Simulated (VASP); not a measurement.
Input of a VASP 6.6.1 run:

INCAR

```
SYSTEM = TiB2
  PREC = Accurate
  ENCUT = 1230
  EDIFF = 1E-6
  ISMEAR = -1
  SIGMA = 0.05
  LREAL = .FALSE.
  LASPH = .TRUE.
  NELM = 200
  ALGO = Normal
  ISIF = 2
  LWAVE = .FALSE.
  LCHARG = .FALSE.
  LMAXMIX = 4
  LDAU = .TRUE.
  LDAUTYPE = 2
  LDAUL = 2 -1
  LDAUU = 2 0
  LDAUJ = 0 0
  LDAUPRINT = 1
  NBANDS = 16
  GGA_COMPAT = .FALSE.
```

File KPOINTS:

```
Automatic mesh
0
G
  10 10 8
  0 0 0
```

Contents of POSCAR:

```
TiB2
1.0
    3.0292000000      0.0000000000      0.0000000000
   -1.5146000000      2.6233641531      0.0000000000
    0.0000000000      0.0000000000      3.2284000000
Ti B
1 2
Direct
    0.0000000000      0.0000000000      0.0000000000
    0.6666666667      0.3333333333      0.5000000000
    0.3333333333      0.6666666667      0.5000000000
```

Potentials or basis: VASP PAW LDA potentials, release 64 (Ti_sv, B_h).

Launch:

```sh
$ cat potpaw_LDA.64/Ti_sv/POTCAR potpaw_LDA.64/B_h/POTCAR > POTCAR
$ mpirun -np 1 vasp_std > vasp.out
```

(1) Estimate the band gap on the k mesh.

(2) Predict the pressure.

## Answers

(1) zero (bands 9 and 10 overlap by 0.58 eV).

(2) -6.7 GPa.

Caveat: the cell stands under tension; U without spin polarisation on a metal has little footing; the U is typed as a test and isn't derived for this compound.

Cost: the LDA+U single point behind this (3 atoms in its input) took 56 s of wall time on one MPI rank of AMD EPYC 9R45 (Zen 5). The host was shared with other jobs.
